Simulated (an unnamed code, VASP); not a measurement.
**Li2O: VASP beside the unnamed code**

```
Li O
1.0
     0.00000    2.30950    2.26331
     2.30950    0.00000    2.26331
     2.30950    2.30950    0.00000
Li O
2 1
Direct
  0.25000 0.25000 0.25000
  0.75000 0.75000 0.75000
  0.00000 0.00000 0.00000
```

Change from the starting cell: zz strain of -2 %.

Alike in both runs: task single point; functional PBEsol; k mesh 9 × 9 × 9; occupations fermi-dirac, width 0.03 eV; no spin polarisation.

|  | VASP | unnamed code |
| --- | --- | --- |
| version | VASP 6.6.1 | unnamed code |
| potentials or method | VASP PAW PBE potentials, release 64 (Li_sv, O), cutoff 750 eV | all-electron LAPW, scalar-relativistic |

The unnamed code gave:

* gap on the k mesh at the Fermi level (eV): 4.90
* pressure (GPa): -0.6
* traceless stress, the component that is largest in VASP (GPa): 2.50

Task: Which values does VASP return?

Result: gap on the k mesh at the Fermi level (eV): 4.89; pressure (GPa): -0.3; traceless stress, the component that is largest in VASP (GPa): 2.49.

VASP's potentials were made for PBE, not for PBEsol. The unnamed code ran all-electron here, and VASP with PAW potentials.

Run times:

|  | VASP | unnamed code |
| --- | --- | --- |
| wall time | not given | 5.2 s |
| run on | 1 core | 1 thread |
| processor | Intel Xeon Platinum 8259CL (Skylake/Cascade Lake) | Intel Xeon 6975P-C (Granite Rapids) |
| launch command | `mpirun -np 1 vasp_std > vasp.out` | `dft run input.yaml --threads 1 --pin off --max-ram 4096MiB --backend cpu --events-out ev --progress --plain --runs-dir out` |

Each time is that of a single run on a host shared with other jobs, which can slow it. A run may also have computed things that aren't shown. The unnamed code was a development build.
